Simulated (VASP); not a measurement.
Input of a VASP 6.6.1 run:

The input INCAR:

```
  PREC = Accurate
  ENCUT = 520
  EDIFF = 1E-6
  ISMEAR = 0
  SIGMA = 0.1
  LREAL = Auto
  LASPH = True
  NELM = 60
  ALGO = Normal
  ISIF = 2
  LWAVE = False
  LCHARG = False
  GGA = PS
  NBANDS = 176
```

File KPOINTS:

```
Automatic mesh
0
Gamma
  2 2 2
```

The input POSCAR:

```
Lu8Pd8Pb3
1.0
    7.5970045000      0.0000000000      0.0000000000
    0.0000000000      7.5970045000      0.0000000000
    0.0000000000      0.0000000000      7.0309570600
Pd Lu Pb
8 8 3
Direct
    0.3482945153      0.8857408206     -0.0054097898
    0.1135747649      0.3473721781     -0.0050432679
    0.6519705234      0.1135157943     -0.0054038162
    0.8866341990      0.6517979554     -0.0050553573
    0.3482856960      0.8857052803      0.5079790659
    0.1136225469      0.3474229876      0.5076289002
    0.6519588082      0.1134802540      0.5079868885
    0.8866827708      0.6518542934      0.5076279046
    0.1745349763      0.6488587706      0.2512437475
    0.3509329236      0.1732731631      0.2512958030
    0.8257190054      0.3503642784      0.2513364802
    0.6493247437      0.8259481747      0.2512800156
    0.1879281498      0.6303860949      0.7513349826
    0.3688341898      0.1878985329      0.7512869094
    0.8123312287      0.3688334001      0.7512448099
    0.6314183439      0.8113228049      0.7512962965
    0.0001271554     -0.0003914701     -0.2487099530
    0.5001489732      0.4995980982      0.0087720632
    0.5001081676      0.4996224499      0.4938070266
```

Potentials or basis: VASP PAW PBE potentials, release 64 (Pd, Lu, Pb_d).

Command:

```console
$ cat potpaw_PBE.64/Pd/POTCAR potpaw_PBE.64/Lu/POTCAR potpaw_PBE.64/Pb_d/POTCAR > POTCAR
$ mpirun -np 1 vasp_std > vasp.out
```

Question: What does it give for the pressure?

Answer: 1.4 GPa.

Question: What does it give for the band gap on the k mesh?

Answer: Zero (bands 161 and 162 overlap by 0.44 eV).

Question: Predict the largest force.

Answer: 0.043 eV/Å.

Forces in eV/Å, atoms in the order of the input:
```
Pd  -0.013  0.001  0.006
Pd   0.006 -0.008  0.019
Pd   0.013 -0.001  0.005
Pd  -0.006  0.008  0.019
Pd  -0.013  0.001 -0.005
Pd   0.006 -0.008 -0.019
Pd   0.013 -0.001 -0.006
Pd  -0.006  0.008 -0.019
Lu   0.019 -0.003  0.002
Lu  -0.010  0.042  0.000
Lu  -0.019  0.003 -0.002
Lu   0.010 -0.042  0.000
Lu   0.036  0.016 -0.002
Lu  -0.001  0.010  0.000
Lu  -0.036 -0.016  0.002
Lu   0.001 -0.010  0.000
Pb   0.000  0.000  0.000
Pb  -0.001  0.004  0.001
Pb   0.001 -0.004 -0.001
```

Caveat: the k points lie up to 0.45 Å⁻¹ apart; the PAW data sets were made with another functional, which shifts forces and pressure a little; spin-orbit coupling is left out, which moves the levels of the heavy elements.

Cost: the PBEsol single point behind this (19 atoms in its input) took 33 min of wall time on one MPI rank of Intel Xeon Platinum 8259CL (Skylake/Cascade Lake). The host was shared with other jobs.
